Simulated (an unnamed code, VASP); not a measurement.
SnSe2: VASP beside the unnamed code

INCAR

```
PREC     = Accurate       # precision mode
ENCUT    = 500            # plane-wave cutoff, eV
EDIFF    = 1E-6           # SCF threshold, eV
ISMEAR   = 0              # smearing method
SIGMA    = 0.01           # smearing width, eV
LREAL    = False          # projectors in reciprocal space
LASPH    = True           # aspherical terms in the spheres
NELM     = 120            # most SCF steps
ALGO     = Normal         # electronic algorithm
ISIF     = 2              # what is computed and relaxed
LWAVE    = False          # write WAVECAR
LCHARG   = False          # write CHGCAR
GGA      = PS             # functional
NBANDS   = 20             # bands
GGA_COMPAT= False
```

File KPOINTS:

```
Automatic mesh
0
Gamma
  6 6 2
```

File POSCAR:

```
SnSe2
1.0
    3.8251638426      0.0000000000      0.0000000000
   -1.9125819213      3.3126890613      0.0000000000
    0.0000000000      0.0000000000      6.2270560849
Sn Se
1 2
Direct
    0.0000000000      0.0000000000      0.0000000000
    0.3333333333      0.6666666667      0.2530760455
    0.6666666667      0.3333333333      0.7469239545
```

Input for the unnamed code:

```yaml
crystal:
  lattice:
    - [3.8251638426, 0.0, 0.0]
    - [-1.9125819213, 3.3126890613, 0.0]
    - [0.0, 0.0, 6.2270560849]
  atoms:
    - { symbol: Sn, position: [0.0, 0.0, 0.0] }
    - { symbol: Se, position: [0.3333333333, 0.6666666667, 0.2530760455] }
    - { symbol: Se, position: [0.6666666667, 0.3333333333, 0.7469239545] }
kpoints:
  mp_grid: { grid: [6, 6, 2] }
hamiltonian:
  xc: pbesol
scf:
  occupations: { method: fixed }
output:
  optics:
    e_range: [2, 10]
    de: 0.05
    sigma: 0.4
    scissors: 2.5
    scheme: gaussian
    bands: auto
```

Alike in both runs: task single point; functional PBEsol; k mesh 6 × 6 × 2; no spin polarisation.

|  | VASP | unnamed code |
| --- | --- | --- |
| version | VASP 6.6.1 | unnamed code |
| potentials or method | VASP PAW PBE potentials, release 64 (Sn_d, Se) | plane waves, PAW |
| plane-wave cutoff (eV) | 500 | 420 |
| occupations | gaussian, width 0.01 eV | fixed |
| valence electrons in the cell | 26 | 46 |

|  | VASP | unnamed code | unnamed code less VASP |
| --- | --- | --- | --- |
| gap on the k mesh at the Fermi level (eV) | 0.72 | 0.72 | +0.001 |

VASP's potentials were made for PBE, not for PBEsol. VASP's potentials hold 26 valence electrons a cell and the unnamed code's 46, so a difference there can come from the potentials and not from the codes.

The k mesh is coarse, so the values compare programs but aren't converged.

Cost of the runs:

- unnamed code: 43 s of wall time on 4 threads of an Arm Neoverse V2, started by `dft run input.yaml --threads 4 --pin off --max-ram 3686MiB --backend cpu --events-out ev --progress --plain --runs-dir out`.

Each run was timed once on a shared host, so it is rough. A time includes anything else that the run computed. The unnamed code was a development build. These times show the scale of the cost.
